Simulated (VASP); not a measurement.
# HgTe in VASP: notebook

HgTe is run at these levels: r2SCAN; tasks: single point.

Program: VASP 6.6.1. These are calculated values, not measurements. Logs are shortened: lines on timing, memory, paths and dates and some standing lists are left out, and cuts for length are marked.

## 1. The cell of the first run

Symmetry: F-43m, No. 216, cubic system. Conventional cell: a = 6.429 Å, b = 6.429 Å, c = 6.429 Å, α = 90.00°, β = 90.00°, γ = 90.00°. Hg (site symmetry -43m) has 4 Te at 2.78 Å within 3.7 Å. Te (site symmetry -43m) has 4 Hg at 2.78 Å within 3.7 Å.

## 2. Single point, r2SCAN

Contents of POSCAR:

```
HgTe
1.0
    0.0000000000      3.2145000000      3.2145000000
    3.2145000000      0.0000000000      3.2145000000
    3.2145000000      3.2145000000      0.0000000000
Hg Te
1 1
Direct
    0.0000000000      0.0000000000      0.0000000000
    0.2500000000      0.2500000000      0.2500000000
```

Contents of INCAR.step1:

```
SYSTEM = HgTe
PREC = Accurate
ENCUT = 550
ISMEAR = -1
SIGMA = 0.02
LREAL = .False.
LASPH = .True.
NELM = 120
NBANDS = 16
GGA = PE
ALGO = Normal
EDIFF = 1E-5
LWAVE = .True.
LCHARG = .False.
GGA_COMPAT = .False.
```

Contents of INCAR.step2:

```
SYSTEM = HgTe
PREC = Accurate
ENCUT = 550
EDIFF = 1E-6
ISMEAR = -1
SIGMA = 0.02
LREAL = .False.
LASPH = .True.
NELM = 120
ALGO = Normal
ISIF = 2
LWAVE = .False.
LCHARG = .False.
METAGGA = R2SCAN
LMIXTAU = .True.
NBANDS = 16
ISTART = 1
GGA_COMPAT = .False.
```

Contents of KPOINTS:

```
regular mesh
0
Gamma
  6 6 6
  0 0 0
```

Potentials or basis: VASP PAW PBE potentials, release 64 (Hg, Te).

On the command line:

```console
$ cat potpaw_PBE.64/Hg/POTCAR potpaw_PBE.64/Te/POTCAR > POTCAR
$ cp INCAR.step1 INCAR
$ mpirun -np 1 vasp_std > vasp.out
$ cp INCAR.step2 INCAR
$ mpirun -np 1 vasp_std > vasp.out
```

OUTCAR:

```text
SYSTEM = HgTe
   PREC = Accurate
   ENCUT = 550
   EDIFF = 1E-6
   ISMEAR = -1
   LREAL = .False.
   LASPH = .True.
   NELM = 120
   ISIF = 2
   METAGGA = R2SCAN
   ISTART = 1

 ion  position               nearest neighbor table
   1  0.000  0.000  0.000-   2 2.78   2 2.78   2 2.78   2 2.78
   2  0.250  0.250  0.250-   1 2.78   1 2.78   1 2.78   1 2.78

  LATTYP: Found a face centered cubic cell.
 ALAT       =     6.4290000000

  Lattice vectors:

 A1 = (   0.0000000000,   3.2145000000,   3.2145000000)
 A2 = (   3.2145000000,   0.0000000000,   3.2145000000)
 A3 = (   3.2145000000,   3.2145000000,   0.0000000000)

Analysis of symmetry for initial positions (statically):
=====================================================================
 Subroutine PRICEL returns:
 Original cell was already a primitive cell.

 Routine SETGRP: Setting up the symmetry group for a
 face centered cubic supercell.

 Subroutine GETGRP returns: Found 24 space group operations
 (whereof 24 operations were pure point group operations)
 out of a pool of 48 trial point group operations.

The static configuration has the point symmetry T_d .

Analysis of symmetry for dynamics (positions and initial velocities):
=====================================================================
 Subroutine PRICEL returns:
 Original cell was already a primitive cell.

 Routine SETGRP: Setting up the symmetry group for a
 face centered cubic supercell.

 Subroutine GETGRP returns: Found 24 space group operations
 (whereof 24 operations were pure point group operations)
 out of a pool of 48 trial point group operations.

The dynamic configuration has the point symmetry T_d .

 Subroutine INISYM returns: Found 24 space group operations
 (whereof 24 operations are pure point group operations),
 and found     1 'primitive' translations

----------------------------------------------------------------------------------------

                                     Primitive cell

  volume of cell :      66.4309

  direct lattice vectors                    reciprocal lattice vectors
     0.000000000  3.214500000  3.214500000    -0.155545186  0.155545186  0.155545186
     3.214500000  0.000000000  3.214500000     0.155545186 -0.155545186  0.155545186
     3.214500000  3.214500000  0.000000000     0.155545186  0.155545186 -0.155545186

  length of vectors
     4.545989496  4.545989496  4.545989496     0.269412165  0.269412165  0.269412165

  position of ions in fractional coordinates (direct lattice)
     0.000000000  0.000000000  0.000000000
     0.250000000  0.250000000  0.250000000

  ion indices of the primitive-cell ions
   primitive index   ion index
                 1           1
                 2           2

----------------------------------------------------------------------------------------

 KPOINTS: regular mesh

Automatic generation of k-mesh.
 Grid dimensions read from file:
 generate k-points for:    6    6    6

 Generating k-lattice:

  Cartesian coordinates                     Fractional coordinates (reciprocal lattice)
    -0.025924198  0.025924198  0.025924198     0.166666667  0.000000000  0.000000000
     0.025924198 -0.025924198  0.025924198     0.000000000  0.166666667  0.000000000
     0.025924198  0.025924198 -0.025924198     0.000000000  0.000000000  0.166666667

  Length of vectors
     0.044902027  0.044902027  0.044902027

  Shift w.r.t. Gamma in fractional coordinates (k-lattice)
     0.000000000  0.000000000  0.000000000

 Subroutine IBZKPT returns following result:
 ===========================================

 Found     16 irreducible k-points:

 Following reciprocal coordinates:
            Coordinates               Weight
  0.000000  0.000000  0.000000      1.000000
  0.166667  0.000000  0.000000      8.000000
  0.333333  0.000000  0.000000      8.000000
  0.500000  0.000000  0.000000      4.000000
  0.166667  0.166667  0.000000      6.000000
  0.333333  0.166667  0.000000     24.000000
[... 8 lines left out ...]
 -0.333333  0.333333  0.166667     24.000000
 -0.333333  0.500000  0.166667     12.000000
   k-points           NKPTS =     16   k-points in BZ     NKDIM =     16   number of bands    NBANDS=     16
   number of dos      NEDOS =    301   number of ions     NIONS =      2
   total plane-waves  NPLWV =  46656
   dimension x,y,z NGX =    36 NGY =   36 NGZ =   36
   dimension x,y,z NGXF=    72 NGYF=   72 NGZF=   72
   ions per type =               1   1
   NGX,Y,Z   is equivalent  to a cutoff of  13.17, 13.17, 13.17 a.u.
   NGXF,Y,Z  is equivalent  to a cutoff of  26.33, 26.33, 26.33 a.u.
 SYSTEM =  HgTe
   PREC   = accura    normal or accurate (medium, high low for compatibility)
   ISTART =      1    job   : 0-new  1-cont  2-samecut
   ICHARG =      0    charge: 1-file 2-atom 10-const
   ISPIN  =      1    spin polarized calculation?
   LNONCOLLINEAR =      F non collinear calculations
   LSORBIT =      F    spin-orbit coupling
   LASPH  =      T    aspherical Exc in radial PAW
   ENCUT  =  550.0 eV  40.42 Ry    6.36 a.u.   8.69  8.69  8.69*2*pi/ulx,y,z
   NELM   =    120;   NELMIN=  2; NELMDL=  0     # of ELM steps
   EDIFF  = 0.1E-05   stopping-criterion for ELM
   LREAL  =      F    real-space projection
[... 7 lines left out ...]
   TEBEG  =    0.0;   TEEND  =   0.0 temperature during run
   PSTRESS=    0.0 pullay stress
   NELECT =      18.0000    total number of electrons
   NUPDOWN=      -1.0000    fix difference up-down
   EMIN   =  10.00;   EMAX   =-10.00  energy-range for DOS
   EFERMI =   0.00;   METHOD = LEGACY
   ISMEAR =    -1;   SIGMA  =   0.02  broadening in eV -4-tet -1-fermi 0-gaus
   EFERMI_NEDOS =   21; number of points for ismear=-14 and -15
   IALGO  =     38    algorithm
   IMIX   =      4    mixing-type and parameters
     AMIX     =   0.40;   BMIX     =  1.00
     AMIX_MAG =   1.60;   BMIX_MAG =  1.00
  volume/ion in A,a.u.               =      33.22       224.15
  Fermi-wavevector in a.u.,A,eV,Ry     =   1.059357  2.001894 15.268958  1.122237
  Thomas-Fermi vector in A             =   2.194699
   LORBIT       =      0    0 simple, 1 ext, 2 COOP (PROOUT), +10 PAW based schemes
   METAGGA = R2SCAN    functional components
   LHFCALC =     F    Hartree Fock is set to
   AEXX    =    0.0000 exact exchange contribution
   IVDW    =     0    specifies the selected vdW correction
   LEPSILON=     F    determine dielectric tensor
   LRPA    =     F    only Hartree local field effects (RPA)
 non-spin polarized calculation
  energy-cutoff  :      550.00
  volume of cell :       66.43
 maximum number of plane-waves:      1964
   NGX = 17   NGY = 17   NGZ = 17

 number of electron      18.0000000 magnetization

 Free energy of the ion-electron system (eV)
  ---------------------------------------------------
  ext. energy  EPLUGINS =         0.00000000
  ---------------------------------------------------
  free energy    TOTEN  =       -75.10718398 eV

  energy without entropy =      -75.10683036  energy(sigma->0) =      -75.10700717

 E-fermi :   3.0654     XC(G=0):  -9.3952

 val. band max:        3.0515314025   @ k =   0.0000   0.0000   0.0000
 cond. band min:       4.0061272881   @ k =   0.5000   0.0000   0.0000
 fundamental gap:      0.9545958856
 Fermi energy:         3.0653943828

 k-point     1 :       0.0000    0.0000    0.0000
  band No.  band energies     occupation
      1      -9.4833      2.00000
      2      -4.6965      2.00000
      3      -4.6965      2.00000
      4      -4.6965      2.00000
      5      -4.1015      2.00000
      6      -4.1015      2.00000
[... 8 lines left out ...]
     15      13.1120      0.00000
     16      13.1120      0.00000

 k-point     2 :       0.1667    0.0000    0.0000
  band No.  band energies     occupation
      1      -9.3387      2.00000
      2      -4.6567      2.00000
      3      -4.6567      2.00000
      4      -4.6337      2.00000
      5      -4.1044      2.00000
      6      -4.1044      2.00000
[... 8 lines left out ...]
     15      12.0580      0.00000
     16      12.0580      0.00000

 k-point     3 :       0.3333    0.0000    0.0000
  band No.  band energies     occupation
      1      -9.0275      2.00000
      2      -4.5867      2.00000
      3      -4.5867      2.00000
      4      -4.3142      2.00000
      5      -4.0946      2.00000
      6      -4.0946      2.00000
[... 8 lines left out ...]
     15      12.4069      0.00000
     16      12.4069      0.00000

 k-point     4 :       0.5000    0.0000    0.0000
  band No.  band energies     occupation
      1      -8.8602      2.00000
      2      -4.5589      2.00000
      3      -4.5589      2.00000
      4      -4.0791      2.00000
      5      -4.0791      2.00000
      6      -3.7679      2.00000
[... 8 lines left out ...]
     15      13.6623      0.00000
     16      13.6623      0.00000

 k-point     5 :       0.1667    0.1667    0.0000
  band No.  band energies     occupation
      1      -9.2898      2.00000
      2      -4.6694      2.00000
      3      -4.6160      2.00000
      4      -4.6160      2.00000
      5      -4.1266      2.00000
      6      -4.0845      2.00000
[... 8 lines left out ...]
     15      11.9815      0.00000
     16      13.2541      0.00000

 k-point     6 :       0.3333    0.1667    0.0000
  band No.  band energies     occupation
      1      -9.0307      2.00000
      2      -4.5934      2.00000
      3      -4.5349      2.00000
      4      -4.4439      2.00000
      5      -4.1096      2.00000
      6      -4.0710      2.00000
[... 8 lines left out ...]
     15      12.8979      0.00000
     16      13.2752      0.00000

 k-point     7 :       0.5000    0.1667    0.0000
  band No.  band energies     occupation
      1      -8.8085      2.00000
      2      -4.5398      2.00000
      3      -4.4998      2.00000
      4      -4.1612      2.00000
      5      -4.0734      2.00000
      6      -3.8081      2.00000
[... 8 lines left out ...]
     15      13.2627      0.00000
     16      13.7807      0.00000

 k-point     8 :      -0.3333    0.1667    0.0000
  band No.  band energies     occupation
      1      -8.8649      2.00000
      2      -4.5356      2.00000
      3      -4.5322      2.00000
      4      -4.1551      2.00000
      5      -4.1096      2.00000
      6      -3.9826      2.00000
[... 8 lines left out ...]
     15      12.3761      0.00000
     16      13.7438      0.00000

 k-point     9 :      -0.1667    0.1667    0.0000
  band No.  band energies     occupation
      1      -9.1359      2.00000
      2      -4.6105      2.00000
      3      -4.5848      2.00000
      4      -4.5086      2.00000
      5      -4.1241      2.00000
      6      -4.0788      2.00000
[... 8 lines left out ...]
     15      12.4634      0.00000
     16      12.7149      0.00000

 k-point    10 :       0.3333    0.3333    0.0000
  band No.  band energies     occupation
      1      -8.8690      2.00000
      2      -4.5424      2.00000
      3      -4.4293      2.00000
      4      -4.4293      2.00000
      5      -4.0540      2.00000
      6      -4.0503      2.00000
[... 8 lines left out ...]
     15      13.6209      0.00000
     16      15.2307      0.00000

 k-point    11 :       0.5000    0.3333    0.0000
  band No.  band energies     occupation
      1      -8.6989      2.00000
      2      -4.4898      2.00000
      3      -4.3781      2.00000
      4      -4.3027      2.00000
      5      -4.0528      2.00000
      6      -3.7313      2.00000
[... 8 lines left out ...]
     15      14.0159      0.00000
     16      15.0472      0.00000

 k-point    12 :      -0.3333    0.3333    0.0000
  band No.  band energies     occupation
      1      -8.6984      2.00000
      2      -4.4931      2.00000
      3      -4.4261      2.00000
      4      -4.1680      2.00000
      5      -4.0925      2.00000
      6      -3.6222      2.00000
[... 8 lines left out ...]
     15      12.5782      0.00000
     16      15.4409      0.00000

 k-point    13 :       0.5000    0.5000    0.0000
  band No.  band energies     occupation
      1      -8.6407      2.00000
      2      -4.4911      2.00000
      3      -4.3190      2.00000
      4      -4.3190      2.00000
      5      -4.0330      2.00000
      6      -3.5947      2.00000
[... 8 lines left out ...]
     15      13.8753      0.00000
     16      15.1083      0.00000

 k-point    14 :       0.5000    0.3333    0.1667
  band No.  band energies     occupation
      1      -8.8119      2.00000
      2      -4.5078      2.00000
      3      -4.4751      2.00000
      4      -4.2760      2.00000
      5      -4.0754      2.00000
      6      -3.9468      2.00000
[... 8 lines left out ...]
     15      13.9043      0.00000
     16      14.6817      0.00000

 k-point    15 :      -0.3333    0.3333    0.1667
  band No.  band energies     occupation
      1      -8.6984      2.00000
      2      -4.4786      2.00000
      3      -4.4406      2.00000
      4      -4.1570      2.00000
      5      -4.1139      2.00000
      6      -3.5945      2.00000
[... 8 lines left out ...]
     15      13.9973      0.00000
     16      14.6748      0.00000

 k-point    16 :      -0.3333    0.5000    0.1667
  band No.  band energies     occupation
      1      -8.6419      2.00000
      2      -4.4555      2.00000
      3      -4.3783      2.00000
      4      -4.2386      2.00000
      5      -4.0833      2.00000
      6      -3.4580      2.00000
[... 8 lines left out ...]
     15      14.5262      0.00000
     16      14.8408      0.00000

------------------------ aborting loop because EDIFF is reached ----------------------------------------

  FORCE on cell =-STRESS in cart. coord.  units (eV):
  Direction    XX          YY          ZZ          XY          YZ          ZX
  --------------------------------------------------------------------------------------
  -------------------------------------------------------------------------------------
  Total        1.3736772      1.3736772      1.3736772      0.0000000      0.0000000     -0.0000000
  in kB       33.1302698     33.1302698     33.1302698      0.0000000      0.0000000     -0.0000000
  external PRESSURE =      33.1302698 kB  Pullay stress =       0.0000000 kB

 VOLUME and BASIS-vectors are now :
 -----------------------------------------------------------------------------
  energy-cutoff  :      550.00
  volume of cell :       66.43
      direct lattice vectors                 reciprocal lattice vectors
     0.000000000  3.214500000  3.214500000    -0.155545186  0.155545186  0.155545186
     3.214500000  0.000000000  3.214500000     0.155545186 -0.155545186  0.155545186
     3.214500000  3.214500000  0.000000000     0.155545186  0.155545186 -0.155545186

 POSITION                                       TOTAL-FORCE (eV/Angst)
 -----------------------------------------------------------------------------------
      0.00000      0.00000      0.00000        -0.000000     -0.000000     -0.000000
      1.60725      1.60725      1.60725         0.000000      0.000000      0.000000
 -----------------------------------------------------------------------------------
    total drift:                                0.000000      0.000000     -0.000000

  FREE ENERGIE OF THE ION-ELECTRON SYSTEM (eV)
  ---------------------------------------------------
  free  energy   TOTEN  =       -75.1071839822 eV

  energy  without entropy=      -75.1068303587  energy(sigma->0) =      -75.10700717
```

It took 79 s on 1 thread of Intel Xeon 8481C, shared host; peak memory 0.22 GiB.

What came out:

| Quantity | Value |
| --- | --- |
| Free energy | -75.1072 eV |
| Pressure | 3.3 GPa |
| Band gap on the k mesh | zero (filled and empty bands touch) |

Caveat: the cell stands under pressure; semilocal functionals underestimate gaps, and a narrow one can read as zero; the PAW data sets were made with another functional, which shifts forces and pressure a little; spin-orbit coupling is left out, which moves the levels of the heavy elements.

## 3. Single point, r2SCAN

Contents of POSCAR:

```
HgTe
1.0
    0.0000000000      3.1662825000      3.3131490118
    3.1662825000      0.0000000000      3.3131490118
    3.1662825000      3.1662825000      0.0000000000
Hg Te
1 1
Direct
    0.0000000000      0.0000000000      0.0000000000
    0.2500000000      0.2500000000      0.2500000000
```

Contents of INCAR.step1:

```
PREC = Accurate
ENCUT = 550
ISMEAR = -1
SIGMA = 0.02
LREAL = False
LASPH = True
NELM = 120
NBANDS = 16
GGA = PE
ALGO = Normal
EDIFF = 1E-5
LWAVE = True
LCHARG = False
GGA_COMPAT = False
```

Contents of INCAR.step2:

```
PREC = Accurate
ENCUT = 550
EDIFF = 1E-6
ISMEAR = -1
SIGMA = 0.02
LREAL = False
LASPH = True
NELM = 120
ALGO = Normal
ISIF = 2
LWAVE = False
LCHARG = False
METAGGA = R2SCAN
LMIXTAU = True
NBANDS = 16
ISTART = 1
GGA_COMPAT = False
```

Contents of KPOINTS:

```
Automatic mesh
0
Gamma
  6 6 6
```

Potentials or basis: VASP PAW PBE potentials, release 64 (Hg, Te).

On the command line:

```console
$ cat potpaw_PBE.64/Hg/POTCAR potpaw_PBE.64/Te/POTCAR > POTCAR
$ cp INCAR.step1 INCAR
$ mpirun -np 1 vasp_std > vasp.out
$ cp INCAR.step2 INCAR
$ mpirun -np 1 vasp_std > vasp.out
```

Wall time 93 s (1 thread of Intel Xeon 8481C, shared host); peak memory 0.23 GiB.

It converged, with:

| Property | Result |
| --- | --- |
| Free energy | -75.1036 eV |
| Pressure | 3.3 GPa |
| Band gap on the k mesh | zero (filled and empty bands touch) |

Stress tensor (GPa, compression positive):
```
3.49 0.00 0.00
0.00 3.49 0.00
0.00 0.00 2.85
```

Levels at points of the mesh, in eV from the Fermi level:
| k point | band 7 | band 8 | band 9 | band 10 | band 11 | band 12 |
| --- | --- | --- | --- | --- | --- | --- |
| (0.00, 0.00, 0.00) | -0.43 | -0.18 | 0.00 | 0.00 | 4.48 | 4.48 |
| (0.50, 0.00, 0.00) | -5.81 | -1.22 | -1.00 | 0.88 | 5.19 | 5.43 |
| (0.50, 0.50, 0.00) | -5.89 | -2.35 | -2.35 | 2.26 | 2.79 | 8.51 |
| (0.50, 0.00, 0.50) | -5.66 | -2.60 | -2.48 | 1.91 | 2.56 | 8.81 |

Caveat: the cell stands under pressure; semilocal functionals underestimate gaps, and a narrow one can read as zero; the PAW data sets were made with another functional, which shifts forces and pressure a little; spin-orbit coupling is left out, which moves the levels of the heavy elements.

The gap in the log of VASP goes by the Fermi energy; the results here count the filled bands.